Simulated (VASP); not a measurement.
A run of VASP 6.6.1:

Contents of INCAR:

```
SYSTEM = WF3
PREC = Accurate
ENCUT = 520
EDIFF = 1E-6
ISMEAR = 0
SIGMA = 0.1
LREAL = .False.
LASPH = .True.
NELM = 150
ALGO = Normal
ISIF = 2
LWAVE = .False.
LCHARG = .False.
ISPIN = 2
MAGMOM = 2.32 0.03 0.03 0.08
LORBIT = 11
LMAXMIX = 4
GGA = PE
NBANDS = 30
```

KPOINTS

```
Automatic mesh
0
Gamma
  6 6 6
  0 0 0
```

The input POSCAR:

```
WF3
1.0
   -1.7874874500      1.7874874500      3.4971557100
    1.7874874500     -1.7874874500      3.4971557100
    1.7874874500      1.7874874500     -3.4971557100
W F
1 3
Direct
    0.0000000000      0.0000000000      0.0000000000
    0.7500000000      0.2500000000      0.5000000000
    0.2500000000      0.7500000000      0.5000000000
    0.5000000000      0.5000000000      0.0000000000
```

Potentials or basis: VASP PAW PBE potentials, release 64 (W_sv, F).

The run is started by

```sh
$ cat potpaw_PBE.64/W_sv/POTCAR potpaw_PBE.64/F/POTCAR > POTCAR
$ mpirun -np 1 vasp_std > vasp.out
```

Hardware: 1 thread of Intel(R) Xeon(R) 6975P-C (Granite Rapids), with other jobs on the host.

Problem. How long does it take, and how much memory?

Solution. It took 33 s on 1 thread of Intel(R) Xeon(R) 6975P-C (Granite Rapids) (shared host), peak memory 0.24 GiB. Counts: scf iterations 15, k points 30.
